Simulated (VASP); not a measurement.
# MnRh (Pm-3m) in VASP: single point with LDA

Aim: the single point of MnRh with LDA.

Program: VASP 6.6.1. These are calculated values, not measurements. Logs are shortened: lines on timing, memory, paths and dates and some standing lists are left out, and cuts for length are marked.

**1. The cell of the first run**

Symmetry: Pm-3m, No. 221, cubic system. The conventional cell has a = 2.954 Å, b = 2.954 Å, c = 2.954 Å, α = 90.00°, β = 90.00°, γ = 90.00°. Within 3.4 Å of Mn (site symmetry m-3m) lie 8 Rh at 2.56 Å and 6 Mn at 2.95 Å. Rh (site symmetry m-3m) has 8 Mn at 2.56 Å and 6 Rh at 2.95 Å within 3.4 Å.

**2. Single point, LDA, collinear spin, ferromagnetic start**

INCAR reads:

```
SYSTEM = MnRh
  PREC = Accurate
  ENCUT = 520
  EDIFF = 1E-6
  ISMEAR = 0
  SIGMA = 0.2
  LREAL = .FALSE.
  LASPH = .TRUE.
  NELM = 150
  ALGO = Normal
  ISIF = 2
  LWAVE = .FALSE.
  LCHARG = .FALSE.
  ISPIN = 2
  MAGMOM = 3.53 0.67
  LORBIT = 11
  LMAXMIX = 4
  NBANDS = 25
```

KPOINTS reads:

```
regular mesh
0
G
  14 14 14
  0 0 0
```

POSCAR reads:

```
MnRh
1.0
    2.9538933507      0.0000000000      0.0000000000
    0.0000000000      2.9538933507      0.0000000000
    0.0000000000      0.0000000000      2.9538933507
Mn Rh
1 1
Direct
    0.0000000000      0.0000000000      0.0000000000
    0.5000000000      0.5000000000      0.5000000000
```

Potentials or basis: VASP PAW LDA potentials, release 64 (Mn_pv, Rh_pv).

Run with:

```
$ cat potpaw_LDA.64/Mn_pv/POTCAR potpaw_LDA.64/Rh_pv/POTCAR > POTCAR
$ mpirun -np 1 vasp_std > vasp.out
```

OUTCAR:

```text
SYSTEM = MnRh
   PREC = Accurate
   ENCUT = 520
   EDIFF = 1E-6
   ISMEAR = 0
   LREAL = .FALSE.
   LASPH = .TRUE.
   NELM = 150
   ISIF = 2
   ISPIN = 2
   LORBIT = 11

 ion  position               nearest neighbor table
   1  0.000  0.000  0.000-   2 2.56   2 2.56   2 2.56   2 2.56   2 2.56   2 2.56   2 2.56   2 2.56

   2  0.500  0.500  0.500-   1 2.56   1 2.56   1 2.56   1 2.56   1 2.56   1 2.56   1 2.56   1 2.56

  LATTYP: Found a simple cubic cell.
 ALAT       =     2.9538933507

  Lattice vectors:

 A1 = (   2.9538933507,   0.0000000000,   0.0000000000)
 A2 = (   0.0000000000,   2.9538933507,   0.0000000000)
 A3 = (   0.0000000000,   0.0000000000,   2.9538933507)

Analysis of symmetry for initial positions (statically):
=====================================================================
 Subroutine PRICEL returns:
 Original cell was already a primitive cell.

 Routine SETGRP: Setting up the symmetry group for a
 simple cubic supercell.

 Subroutine GETGRP returns: Found 48 space group operations
 (whereof 48 operations were pure point group operations)
 out of a pool of 48 trial point group operations.

The static configuration has the point symmetry O_h .

Analysis of symmetry for dynamics (positions and initial velocities):
=====================================================================
 Subroutine PRICEL returns:
 Original cell was already a primitive cell.

 Routine SETGRP: Setting up the symmetry group for a
 simple cubic supercell.

 Subroutine GETGRP returns: Found 48 space group operations
 (whereof 48 operations were pure point group operations)
 out of a pool of 48 trial point group operations.

The dynamic configuration has the point symmetry O_h .

Analysis of structural, dynamic, and magnetic symmetry:
=====================================================================
 Subroutine PRICEL returns:
 Original cell was already a primitive cell.

 Routine SETGRP: Setting up the symmetry group for a
 simple cubic supercell.

 Subroutine GETGRP returns: Found 48 space group operations
 (whereof 48 operations were pure point group operations)
 out of a pool of 48 trial point group operations.

The overall configuration has the point symmetry O_h .

 Subroutine INISYM returns: Found 48 space group operations
 (whereof 48 operations are pure point group operations),
 and found     1 'primitive' translations

----------------------------------------------------------------------------------------

                                     Primitive cell

  volume of cell :      25.7742

  direct lattice vectors                    reciprocal lattice vectors
     2.953893351  0.000000000  0.000000000     0.338536257  0.000000000  0.000000000
     0.000000000  2.953893351  0.000000000     0.000000000  0.338536257  0.000000000
     0.000000000  0.000000000  2.953893351     0.000000000  0.000000000  0.338536257

  length of vectors
     2.953893351  2.953893351  2.953893351     0.338536257  0.338536257  0.338536257

  position of ions in fractional coordinates (direct lattice)
     0.000000000  0.000000000  0.000000000
     0.500000000  0.500000000  0.500000000

  ion indices of the primitive-cell ions
   primitive index   ion index
                 1           1
                 2           2

----------------------------------------------------------------------------------------

 KPOINTS: regular mesh

Automatic generation of k-mesh.
 Grid dimensions read from file:
 generate k-points for:   14   14   14

 Generating k-lattice:

  Cartesian coordinates                     Fractional coordinates (reciprocal lattice)
     0.024181161  0.000000000  0.000000000     0.071428571  0.000000000  0.000000000
     0.000000000  0.024181161  0.000000000     0.000000000  0.071428571  0.000000000
     0.000000000  0.000000000  0.024181161     0.000000000  0.000000000  0.071428571

  Length of vectors
     0.024181161  0.024181161  0.024181161

  Shift w.r.t. Gamma in fractional coordinates (k-lattice)
     0.000000000  0.000000000  0.000000000

 Subroutine IBZKPT returns following result:
 ===========================================

 Found    120 irreducible k-points:

 Following reciprocal coordinates:
            Coordinates               Weight
  0.000000  0.000000  0.000000      1.000000
  0.071429  0.000000  0.000000      6.000000
  0.142857  0.000000  0.000000      6.000000
  0.214286  0.000000  0.000000      6.000000
  0.285714  0.000000  0.000000      6.000000
  0.357143  0.000000  0.000000      6.000000
[... 16 lines left out ...]
  0.285714  0.214286  0.000000     24.000000
  0.357143  0.214286  0.000000     24.000000
 [... further k-points ...]
   k-points           NKPTS =    120   k-points in BZ     NKDIM =    120   number of bands    NBANDS=     25
   number of dos      NEDOS =    301   number of ions     NIONS =      2
   total plane-waves  NPLWV =  13824
   dimension x,y,z NGX =    24 NGY =   24 NGZ =   24
   dimension x,y,z NGXF=    48 NGYF=   48 NGZF=   48
   ions per type =               1   1
   NGX,Y,Z   is equivalent  to a cutoff of  13.51, 13.51, 13.51 a.u.
   NGXF,Y,Z  is equivalent  to a cutoff of  27.01, 27.01, 27.01 a.u.
 SYSTEM =  MnRh
   PREC   = accura    normal or accurate (medium, high low for compatibility)
   ISTART =      0    job   : 0-new  1-cont  2-samecut
   ICHARG =      2    charge: 1-file 2-atom 10-const
   ISPIN  =      2    spin polarized calculation?
   LNONCOLLINEAR =      F non collinear calculations
   LSORBIT =      F    spin-orbit coupling
   LASPH  =      T    aspherical Exc in radial PAW
   ENCUT  =  520.0 eV  38.22 Ry    6.18 a.u.   5.49  5.49  5.49*2*pi/ulx,y,z
   NELM   =    150;   NELMIN=  2; NELMDL= -5     # of ELM steps
   EDIFF  = 0.1E-05   stopping-criterion for ELM
   LREAL  =      F    real-space projection
   EDIFFG = 0.1E-04   stopping-criterion for IOM
   NSW    =      0    number of steps for IOM
   IBRION =     -1    ionic relax: 0-MD 1-quasi-New 2-CG
   NFREE  =      0    steps in history (QN), initial steepest desc. (CG)
   ISIF   =      2    stress and relaxation
   ISYM   =      2    0-nonsym 1-usesym 2-fastsym
   POTIM  = 0.5000    time-step for ionic-motion
   TEBEG  =    0.0;   TEEND  =   0.0 temperature during run
   PSTRESS=    0.0 pullay stress
   NELECT =      28.0000    total number of electrons
   NUPDOWN=      -1.0000    fix difference up-down
   EMIN   =  10.00;   EMAX   =-10.00  energy-range for DOS
   EFERMI =   0.00;   METHOD = LEGACY
   ISMEAR =     0;   SIGMA  =   0.20  broadening in eV -4-tet -1-fermi 0-gaus
   EFERMI_NEDOS =   21; number of points for ismear=-14 and -15
   IALGO  =     38    algorithm
   IMIX   =      4    mixing-type and parameters
     AMIX     =   0.40;   BMIX     =  1.00
     AMIX_MAG =   1.60;   BMIX_MAG =  1.00
  volume/ion in A,a.u.               =      12.89        86.97
  Fermi-wavevector in a.u.,A,eV,Ry     =   1.682930  3.180276 38.535143  2.832253
  Thomas-Fermi vector in A             =   2.766221
   LORBIT       =     11    0 simple, 1 ext, 2 COOP (PROOUT), +10 PAW based schemes
   GGA     = CA    functional components
   LHFCALC =     F    Hartree Fock is set to
   AEXX    =    0.0000 exact exchange contribution
   IVDW    =     0    specifies the selected vdW correction
   LEPSILON=     F    determine dielectric tensor
   LRPA    =     F    only Hartree local field effects (RPA)
 spin polarized calculation
 Gauss-broadening in eV      SIGMA  =   0.20
  energy-cutoff  :      520.00
  volume of cell :       25.77
 maximum number of plane-waves:       739
 NGX is ok and might be reduce to    24

 number of electron      27.9999995 magnetization       3.9222814

 Free energy of the ion-electron system (eV)
  ---------------------------------------------------
  ext. energy  EPLUGINS =         0.00000000
  ---------------------------------------------------
  free energy    TOTEN  =       -18.59667238 eV

  energy without entropy =      -18.56461706  energy(sigma->0) =      -18.58064472

 E-fermi :  10.7227     XC(G=0): -13.9985

 val. band max:       10.7220111356   @ k =   0.3571   0.1429   0.0000
 cond. band min:      10.7300804923   @ k =   0.0714   0.0714   0.0000
 fundamental gap:      0.0080693567
 Fermi energy:        10.7227309025

 spin component 1

 k-point     1 :       0.0000    0.0000    0.0000
  band No.  band energies     occupation
      1     -38.3918      1.00000
      2     -38.3918      1.00000
      3     -38.3918      1.00000
      4     -35.7895      1.00000
      5     -35.7895      1.00000
      6     -35.7895      1.00000
[... 17 lines left out ...]
     24      30.5981      0.00000
     25      30.5981      0.00000
[... 621 lines left out ...]
      3     -38.3695      1.00000
      4     -35.9179      1.00000
      5     -35.8428      1.00000
      6     -35.7933      1.00000
[... 17 lines left out ...]
     24      30.9275      0.00000
     25      31.0885      0.00000

 [... further k-points ...]

 spin component 2

 k-point     1 :       0.0000    0.0000    0.0000
  band No.  band energies     occupation
      1     -35.5206      1.00000
      2     -35.5206      1.00000
      3     -35.5206      1.00000
      4     -35.0266      1.00000
      5     -35.0266      1.00000
      6     -35.0266      1.00000
[... 17 lines left out ...]
     24      30.9037      0.00000
     25      30.9516      0.00000
[... 621 lines left out ...]
      3     -35.3631      1.00000
      4     -35.2032      1.00000
      5     -35.1646      1.00000
      6     -35.0531      1.00000
[... 17 lines left out ...]
     24      31.7356      0.00000
     25      31.8760      0.00000

 [... further k-points ...]

------------------------ aborting loop because EDIFF is reached ----------------------------------------

  FORCE on cell =-STRESS in cart. coord.  units (eV):
  Direction    XX          YY          ZZ          XY          YZ          ZX
  --------------------------------------------------------------------------------------
  -------------------------------------------------------------------------------------
  Total       -0.0201213     -0.0201213     -0.0201213      0.0000000      0.0000000     -0.0000000
  in kB       -1.2507857     -1.2507857     -1.2507857      0.0000000      0.0000000     -0.0000000
  external PRESSURE =      -1.2507857 kB  Pullay stress =       0.0000000 kB

 VOLUME and BASIS-vectors are now :
 -----------------------------------------------------------------------------
  energy-cutoff  :      520.00
  volume of cell :       25.77
      direct lattice vectors                 reciprocal lattice vectors
     2.953893351  0.000000000  0.000000000     0.338536257  0.000000000  0.000000000
     0.000000000  2.953893351  0.000000000     0.000000000  0.338536257  0.000000000
     0.000000000  0.000000000  2.953893351     0.000000000  0.000000000  0.338536257

 POSITION                                       TOTAL-FORCE (eV/Angst)
 -----------------------------------------------------------------------------------
      0.00000      0.00000      0.00000         0.000000      0.000000      0.000000
      1.47695      1.47695      1.47695         0.000000      0.000000      0.000000
 -----------------------------------------------------------------------------------
    total drift:                                0.000000      0.000000     -0.000000

  FREE ENERGIE OF THE ION-ELECTRON SYSTEM (eV)
  ---------------------------------------------------
  free  energy   TOTEN  =       -18.5966723796 eV

  energy  without entropy=      -18.5646170562  energy(sigma->0) =      -18.58064472

 total charge

# of ion       s       p       d       tot
------------------------------------------
    1        0.373   6.324   5.026  11.723
    2        0.428   6.310   7.175  13.913
--------------------------------------------------
tot          0.801  12.634  12.201  25.636

 magnetization (x)

# of ion       s       p       d       tot
------------------------------------------
    1        0.013   0.013   3.164   3.190
    2       -0.010  -0.003   0.628   0.616
--------------------------------------------------
tot          0.004   0.010   3.792   3.806
```

It took 1.8 min on 1 thread of Intel Xeon (Emerald Rapids), shared host; peak memory 0.23 GiB.

Results:

| Quantity | Value |
| --- | --- |
| Free energy | -18.5967 eV |
| Pressure | -0.1 GPa |
| Net moment | 3.92 μB per cell |
| Site moments | Mn +3.19; Rh +0.62 μB |
| Valence electrons inside the program's atomic spheres | Mn 11.72; Rh 13.91 |
